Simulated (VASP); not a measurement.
# Ti in VASP: further runs

The runs below take Ti through single point, with PBE.

Everything below comes from runs of VASP 6.6.1. Logs are shortened: lines on timing, memory, paths and dates and some standing lists are left out, and cuts for length are marked.

### Step 1. The cell of the first run

The structure is tetragonal, space group I4/mmm (No. 139). The conventional cell has a = 3.111 Å, b = 3.111 Å, c = 4.112 Å, α = 90.00°, β = 90.00°, γ = 90.00°. Within 4.2 Å of Ti (site symmetry 4/mmm) lie 14 Ti at 3.01 to 4.11 Å.

### Step 2. Single point, PBE (normal strain along x +0.0700, normal strain along y +0.0700)

The input, INCAR:

```
SYSTEM = Ti
PREC = Accurate
ENCUT = 520
EDIFF = 1E-7
ISMEAR = 0
SIGMA = 0.15
LREAL = .FALSE.
LASPH = .TRUE.
NELM = 60
ALGO = Fast
ISIF = 2
LWAVE = .FALSE.
LCHARG = .FALSE.
GGA = PE
NBANDS = 12
```

The input, KPOINTS:

```
Automatic mesh
0
G
  18 18 18
  0 0 0
```

The input, POSCAR:

```
Ti
1.0
    0.0000000000      2.1997685429      2.0558584513
    2.1997685429      0.0000000000      2.0558584513
    2.1997685429      2.1997685429      0.0000000000
Ti
1
Direct
    0.0000000000      0.0000000000      0.0000000000
```

Potentials or basis: VASP PAW PBE potentials, release 64 (Ti_sv).

The run is started by

```sh
> cat potpaw_PBE.64/Ti_sv/POTCAR > POTCAR
> mpirun -np 1 vasp_std > vasp.out
```

OUTCAR:

```text
SYSTEM = Ti
   PREC = Accurate
   ENCUT = 520
   EDIFF = 1E-7
   ISMEAR = 0
   LREAL = .FALSE.
   LASPH = .TRUE.
   NELM = 60
   ISIF = 2
   GGA = PE

 ion  position               nearest neighbor table
   1  0.000  0.000  0.000-

  LATTYP: Found a body centered tetragonal cell.
 ALAT       =     3.1109425075
 C/A-ratio  =     1.3216949181

  Lattice vectors:

 A1 = (   0.0000000000,  -2.1997685429,  -2.0558584513)
 A2 = (   0.0000000000,   2.1997685429,  -2.0558584513)
 A3 = (   2.1997685429,   0.0000000000,   2.0558584513)

Analysis of symmetry for initial positions (statically):
=====================================================================
 Subroutine PRICEL returns:
 Original cell was already a primitive cell.

 Routine SETGRP: Setting up the symmetry group for a
 body centered tetragonal supercell.

 Subroutine GETGRP returns: Found 16 space group operations
 (whereof 16 operations were pure point group operations)
 out of a pool of 16 trial point group operations.

The static configuration has the point symmetry D_4h.

Analysis of symmetry for dynamics (positions and initial velocities):
=====================================================================
 Subroutine PRICEL returns:
 Original cell was already a primitive cell.

 Routine SETGRP: Setting up the symmetry group for a
 body centered tetragonal supercell.

 Subroutine GETGRP returns: Found 16 space group operations
 (whereof 16 operations were pure point group operations)
 out of a pool of 16 trial point group operations.

The dynamic configuration has the point symmetry D_4h.

 Subroutine INISYM returns: Found 16 space group operations
 (whereof 16 operations are pure point group operations),
 and found     1 'primitive' translations

----------------------------------------------------------------------------------------

                                     Primitive cell

  volume of cell :      19.8965

  direct lattice vectors                    reciprocal lattice vectors
     0.000000000  2.199768543  2.055858451    -0.227296641  0.227296641  0.243207405
     2.199768543  0.000000000  2.055858451     0.227296641 -0.227296641  0.243207405
     2.199768543  2.199768543  0.000000000     0.227296641  0.227296641 -0.243207405

  length of vectors
     3.010902791  3.010902791  3.110942507     0.403084815  0.403084815  0.403084815

  position of ions in fractional coordinates (direct lattice)
     0.000000000  0.000000000  0.000000000

  ion indices of the primitive-cell ions
   primitive index   ion index
                 1           1

----------------------------------------------------------------------------------------

 KPOINTS: Automatic mesh

Automatic generation of k-mesh.
 Grid dimensions read from file:
 generate k-points for:   18   18   18

 Generating k-lattice:

  Cartesian coordinates                     Fractional coordinates (reciprocal lattice)
    -0.012627591  0.012627591  0.013511523     0.055555556  0.000000000  0.000000000
     0.012627591 -0.012627591  0.013511523     0.000000000  0.055555556  0.000000000
     0.012627591  0.012627591 -0.013511523    -0.000000000 -0.000000000  0.055555556

  Length of vectors
     0.022393601  0.022393601  0.022393601

  Shift w.r.t. Gamma in fractional coordinates (k-lattice)
     0.000000000  0.000000000  0.000000000

 Subroutine IBZKPT returns following result:
 ===========================================

 Found    480 irreducible k-points:

 Following reciprocal coordinates:
            Coordinates               Weight
  0.000000  0.000000  0.000000      1.000000
  0.055556 -0.000000  0.000000      8.000000
  0.111111 -0.000000  0.000000      8.000000
  0.166667  0.000000  0.000000      8.000000
  0.222222  0.000000  0.000000      8.000000
  0.277778  0.000000  0.000000      8.000000
[... 16 lines left out ...]
 -0.277778  0.055556  0.000000      8.000000
 -0.222222  0.055556  0.000000      8.000000
 [... further k-points ...]
   k-points           NKPTS =    480   k-points in BZ     NKDIM =    480   number of bands    NBANDS=     12
   number of dos      NEDOS =    301   number of ions     NIONS =      1
   total plane-waves  NPLWV =  13824
   dimension x,y,z NGX =    24 NGY =   24 NGZ =   24
   dimension x,y,z NGXF=    48 NGYF=   48 NGZF=   48
   ions per type =               1
   NGX,Y,Z   is equivalent  to a cutoff of  13.25, 13.25, 12.83 a.u.
   NGXF,Y,Z  is equivalent  to a cutoff of  26.50, 26.50, 25.65 a.u.
 SYSTEM =  Ti
   PREC   = accura    normal or accurate (medium, high low for compatibility)
   ISTART =      0    job   : 0-new  1-cont  2-samecut
   ICHARG =      2    charge: 1-file 2-atom 10-const
   ISPIN  =      1    spin polarized calculation?
   LNONCOLLINEAR =      F non collinear calculations
   LSORBIT =      F    spin-orbit coupling
   LASPH  =      T    aspherical Exc in radial PAW
   ENCUT  =  520.0 eV  38.22 Ry    6.18 a.u.   5.60  5.60  5.78*2*pi/ulx,y,z
   NELM   =     60;   NELMIN=  2; NELMDL= -5     # of ELM steps
   EDIFF  = 0.1E-06   stopping-criterion for ELM
   LREAL  =      F    real-space projection
   EDIFFG = 0.1E-05   stopping-criterion for IOM
   NSW    =      0    number of steps for IOM
   IBRION =     -1    ionic relax: 0-MD 1-quasi-New 2-CG
   NFREE  =      0    steps in history (QN), initial steepest desc. (CG)
   ISIF   =      2    stress and relaxation
   ISYM   =      2    0-nonsym 1-usesym 2-fastsym
   POTIM  = 0.5000    time-step for ionic-motion
   TEBEG  =    0.0;   TEEND  =   0.0 temperature during run
   PSTRESS=    0.0 pullay stress
   NELECT =      12.0000    total number of electrons
   NUPDOWN=      -1.0000    fix difference up-down
   EMIN   =  10.00;   EMAX   =-10.00  energy-range for DOS
   EFERMI =   0.00;   METHOD = LEGACY
   ISMEAR =     0;   SIGMA  =   0.15  broadening in eV -4-tet -1-fermi 0-gaus
   EFERMI_NEDOS =   21; number of points for ismear=-14 and -15
   IALGO  =     68    algorithm
   IMIX   =      4    mixing-type and parameters
     AMIX     =   0.40;   BMIX     =  1.00
     AMIX_MAG =   1.60;   BMIX_MAG =  1.00
  volume/ion in A,a.u.               =      19.90       134.27
  Fermi-wavevector in a.u.,A,eV,Ry     =   1.383172  2.613816 26.030187  1.913165
  Thomas-Fermi vector in A             =   2.507795
   LORBIT       =      0    0 simple, 1 ext, 2 COOP (PROOUT), +10 PAW based schemes
   GGA     = PE    functional components
   LHFCALC =     F    Hartree Fock is set to
   AEXX    =    0.0000 exact exchange contribution
   IVDW    =     0    specifies the selected vdW correction
   LEPSILON=     F    determine dielectric tensor
   LRPA    =     F    only Hartree local field effects (RPA)
 non-spin polarized calculation
 RMM-DIIS sequential band-by-band and
 Gauss-broadening in eV      SIGMA  =   0.15
  energy-cutoff  :      520.00
  volume of cell :       19.90
 maximum number of plane-waves:       548
   NGX = 11   NGY = 11   NGZ = 11

 number of electron      12.0000003 magnetization

 Free energy of the ion-electron system (eV)
  ---------------------------------------------------
  ext. energy  EPLUGINS =         0.00000000
  ---------------------------------------------------
  free energy    TOTEN  =        -7.68137941 eV

  energy without entropy =       -7.65692229  energy(sigma->0) =       -7.66915085

 E-fermi :   6.8426     XC(G=0): -10.8749

 val. band max:        6.8424621438   @ k =  -0.3333   0.1111   0.3889
 cond. band min:       6.8439586849   @ k =  -0.3889   0.1111   0.2778
 fundamental gap:      0.0014965411
 Fermi energy:         6.8426248241

 k-point     1 :       0.0000    0.0000    0.0000
  band No.  band energies     occupation
      1     -50.1050      2.00000
      2     -26.0910      2.00000
      3     -26.0910      2.00000
      4     -26.0820      2.00000
      5       1.1087      2.00000
      6       7.5061      0.00000
      7       7.5061      0.00000
      8       7.9289      0.00000
      9       8.7206      0.00000
     10       9.1949      0.00000
     11      21.4180      0.00000
     12      24.7705      0.00000

 k-point     2 :       0.0556   -0.0000    0.0000
  band No.  band energies     occupation
      1     -50.1029      2.00000
      2     -26.1019      2.00000
      3     -26.0934      2.00000
      4     -26.0854      2.00000
      5       1.1973      2.00000
      6       7.4862      0.00000
      7       7.5355      0.00000
      8       7.9278      0.00000
      9       8.7085      0.00000
     10       9.1714      0.00000
     11      21.4544      0.00000
     12      24.2186      0.00000

 k-point     3 :       0.1111   -0.0000    0.0000
  band No.  band energies     occupation
      1     -50.0969      2.00000
      2     -26.1388      2.00000
      3     -26.1000      2.00000
      4     -26.0894      2.00000
      5       1.4583      2.00000
      6       7.4003      0.00000
      7       7.6078      0.00000
      8       7.9536      0.00000
      9       8.6902      0.00000
     10       9.1132      0.00000
     11      21.4059      0.00000
     12      23.0072      0.00000
[... 286 lines left out ...]
 k-point    23 :      -0.2778    0.0556    0.0000
  band No.  band energies     occupation
      1     -50.0600      2.00000
      2     -26.3560      2.00000
      3     -26.1361      2.00000
      4     -26.1245      2.00000
      5       3.2907      2.00000
      6       6.8324      1.07668
      7       7.6237      0.00000
      8       7.9511      0.00000
      9       9.0181      0.00000
     10       9.4439      0.00000
     11      17.2718      0.00000
     12      21.5827      0.00000

 k-point    24 :      -0.2222    0.0556    0.0000
  band No.  band energies     occupation
      1     -50.0719      2.00000
      2     -26.2845      2.00000
      3     -26.1228      2.00000
      4     -26.1179      2.00000
      5       2.6601      2.00000
      6       6.9591      0.27196
      7       7.7219      0.00000
      8       8.0276      0.00000
      9       8.7358      0.00000
     10       9.2771      0.00000
     11      18.7819      0.00000
     12      21.9255      0.00000

 [... further k-points ...]
[... 5 lines left out ...]
  --------------------------------------------------------------------------------------
  -------------------------------------------------------------------------------------
  Total       -1.5094252     -1.5094252     -1.2636685      0.0000000      0.0000000      0.0000000
  in kB     -121.5472120   -121.5472120   -101.7575348      0.0000000      0.0000000      0.0000000
  external PRESSURE =    -114.9506529 kB  Pullay stress =       0.0000000 kB

 VOLUME and BASIS-vectors are now :
 -----------------------------------------------------------------------------
  energy-cutoff  :      520.00
  volume of cell :       19.90
      direct lattice vectors                 reciprocal lattice vectors
     0.000000000  2.199768543  2.055858451    -0.227296641  0.227296641  0.243207405
     2.199768543  0.000000000  2.055858451     0.227296641 -0.227296641  0.243207405
     2.199768543  2.199768543  0.000000000     0.227296641  0.227296641 -0.243207405

 POSITION                                       TOTAL-FORCE (eV/Angst)
 -----------------------------------------------------------------------------------
      0.00000      0.00000      0.00000         0.000000      0.000000      0.000000
 -----------------------------------------------------------------------------------
    total drift:                                0.000000      0.000000     -0.000000

  FREE ENERGIE OF THE ION-ELECTRON SYSTEM (eV)
  ---------------------------------------------------
  free  energy   TOTEN  =        -7.6813794055 eV

  energy  without entropy=       -7.6569222896  energy(sigma->0) =       -7.66915085
```

Run time: 1.9 min. Hardware: 1 thread of Intel Xeon Platinum 8488C (Sapphire Rapids), shared host; peak memory 0.23 GiB.

What came out:

| Item | Value |
| --- | --- |
| Free energy | -7.6814 eV |
| Pressure | -11.5 GPa |
| Band gap on the k mesh | zero (bands 6 and 7 overlap by 1.15 eV) |

Stress tensor (GPa, compression positive):
```
-12.15   0.00   0.00
  0.00 -12.15   0.00
  0.00   0.00 -10.18
```

Levels at points of the mesh, in eV from the Fermi level:
```csv
k point,band 4,band 5,band 6,band 7,band 8,band 9
"(0.00, 0.00, 0.00)",-32.92,-5.73,0.66,0.66,1.09,1.88
"(0.50, 0.00, 0.00)",-32.96,-2.28,0.40,0.46,0.97,2.90
"(0.50, 0.50, 0.00)",-33.12,-2.07,-1.45,3.00,3.11,3.24
"(0.50, 0.00, 0.50)",-33.04,-2.15,-1.30,1.97,2.99,3.07
```

Caveat: the cell differs from its parent crystal (normal strain along x +0.0700, normal strain along y +0.0700); the cell stands under tension.

### Step 3. Single point, PBE (normal strain along x -0.0700, normal strain along y +0.0700)

The input, INCAR:

```
SYSTEM = Ti
ALGO = Fast
EDIFF = 1E-7
ENCUT = 520
GGA = PE
ISIF = 2
ISMEAR = 0
LASPH = .TRUE.
LCHARG = .TRUE.
LELF = .TRUE.
LREAL = .FALSE.
LVHAR = .TRUE.
LWAVE = .FALSE.
NBANDS = 12
NELM = 100
PREC = Accurate
SIGMA = 0.15
```

The input, KPOINTS:

```
k-points
0
G
  18 18 18
  0 0 0
```

The input, POSCAR:

```
Ti
1.0
    0.0000000000      2.1997685429      2.0558584513
    1.9119483597      0.0000000000      2.0558584513
    1.9119483597      2.1997685429      0.0000000000
Ti
1
Direct
    0.0000000000      0.0000000000      0.0000000000
```

Potentials or basis: VASP PAW PBE potentials, release 64 (Ti_sv).

The run is started by

```sh
> cat potpaw_PBE.64/Ti_sv/POTCAR > POTCAR
> mpirun -np 1 vasp_std > vasp.out
```

Run time: 3.4 min. Hardware: 1 thread of Intel Xeon Platinum 8488C (Sapphire Rapids), shared host; peak memory 0.29 GiB.

It converged, with:

| Quantity | Value |
| --- | --- |
| Free energy | -7.7709 eV |
| Pressure | 0.2 GPa |
| Band gap on the k mesh | zero (bands 6 and 7 overlap by 1.28 eV) |

Stress tensor (GPa, compression positive):
```
 2.15  0.00  0.00
 0.00 -1.81  0.00
 0.00  0.00  0.25
```

Levels at points of the mesh, in eV from the Fermi level:
```tsv
k point	band 2	band 3	band 4	band 5	band 6	band 7	band 8	band 9	band 10	band 11
(0.00, 0.00, 0.00)	-32.53	-32.51	-32.51	-6.06	0.41	1.02	1.50	1.93	3.01	15.55
(0.50, 0.00, 0.00)	-33.21	-32.66	-32.54	-2.55	0.30	0.73	1.36	3.40	3.83	8.31
(0.50, 0.50, 0.00)	-33.18	-32.84	-32.67	-2.55	-1.52	2.88	3.44	3.45	4.27	10.59
(0.50, 0.00, 0.50)	-33.14	-32.71	-32.64	-2.59	-1.51	1.72	3.63	3.70	4.00	9.42
(0.00, 0.50, 0.50)	-33.14	-32.90	-32.78	-2.50	-1.82	3.59	3.65	4.15	4.32	10.53
```

Caveat: the cell differs from its parent crystal (normal strain along x -0.0700, normal strain along y +0.0700).

### Step 4. Single point, PBE (normal strain along x -0.0467, normal strain along y +0.0467)

The input, INCAR:

```
PREC     = Accurate       # precision mode
ENCUT    = 520            # plane-wave cutoff, eV
EDIFF    = 1E-7           # SCF threshold, eV
ISMEAR   = 0              # smearing method
SIGMA    = 0.15           # smearing width, eV
LREAL    = F              # projectors in reciprocal space
LASPH    = T              # aspherical terms in the spheres
NELM     = 80             # most SCF steps
ALGO     = Fast           # electronic algorithm
ISIF     = 2              # what is computed and relaxed
LWAVE    = F              # write WAVECAR
LCHARG   = T              # write CHGCAR
GGA      = PE             # functional
LELF     = T              # ELF
LVHAR    = T            
NBANDS   = 12             # bands
```

The input, KPOINTS:

```
regular mesh
0
Gamma
  18 18 18
```

The input, POSCAR:

```
Ti
1.0
    0.0000000000      2.1518670410      2.0558584513
    1.9598498616      0.0000000000      2.0558584513
    1.9598498616      2.1518670410      0.0000000000
Ti
1
Direct
    0.0000000000      0.0000000000      0.0000000000
```

The run is started by

```sh
> cat potpaw_PBE.64/Ti_sv/POTCAR > POTCAR
> mpirun -np 1 vasp_std > vasp.out
```

Run time: 3.2 min. Hardware: 1 thread of Intel Xeon Platinum 8488C (Sapphire Rapids), shared host; peak memory 0.28 GiB.

Results (log left out):

```yaml
Free_energy: -7.7797 eV
Pressure: 0.0 GPa
Band_gap_on_the_k_mesh: zero (bands 6 and 7 overlap by 1.31 eV)
```

Stress tensor (GPa, compression positive):
```
 1.47  0.00  0.00
 0.00 -1.46  0.00
 0.00  0.00  0.00
```

Levels at points of the mesh, in eV from the Fermi level:
```
           k point  band 2  band 3  band 4  band 5  band 6  band 7  band 8  band 9  band 10  band 11
(0.00, 0.00, 0.00)  -32.56  -32.54  -32.54   -6.08    0.55    0.94    1.27    2.13     2.85    15.38
(0.50, 0.00, 0.00)  -33.22  -32.67  -32.59   -2.57    0.44    0.67    1.15    3.45     3.73     8.23
(0.50, 0.50, 0.00)  -33.19  -32.84  -32.72   -2.56   -1.62    2.86    3.51    3.57     4.12    10.56
(0.50, 0.00, 0.50)  -33.17  -32.75  -32.71   -2.59   -1.58    2.05    3.60    3.73     3.95     9.76
(0.00, 0.50, 0.50)  -33.17  -32.87  -32.80   -2.52   -1.79    3.56    3.72    3.79     4.03    10.90
```

Caveat: the cell differs from its parent crystal (normal strain along x -0.0467, normal strain along y +0.0467).

### Step 5. Overview

```tsv
cell	gap on the mesh (eV)	pressure (GPa)
a = 3.011, b = 3.011, c = 3.111 Å, angles 58.9, 58.9, 62.2°, 1 atom	none	-11.5
a = 3.011, b = 2.808, c = 2.915 Å, angles 63.5, 56.5, 60.0°, 1 atom	none	0.2
a = 2.976, b = 2.840, c = 2.911 Å, angles 62.3, 57.7, 60.0°, 1 atom	none	0.0
```

Alike in all rows: task single point; level PBE; potentials or basis VASP PAW PBE potentials, release 64 (Ti_sv); no spin polarisation; k mesh 18 × 18 × 18; cutoff (eV) 520; smearing gaussian 0.15 eV.

Caveats: the cell stands under tension (at least some runs).

Absolute energies hang on the potentials; compare differences alone.
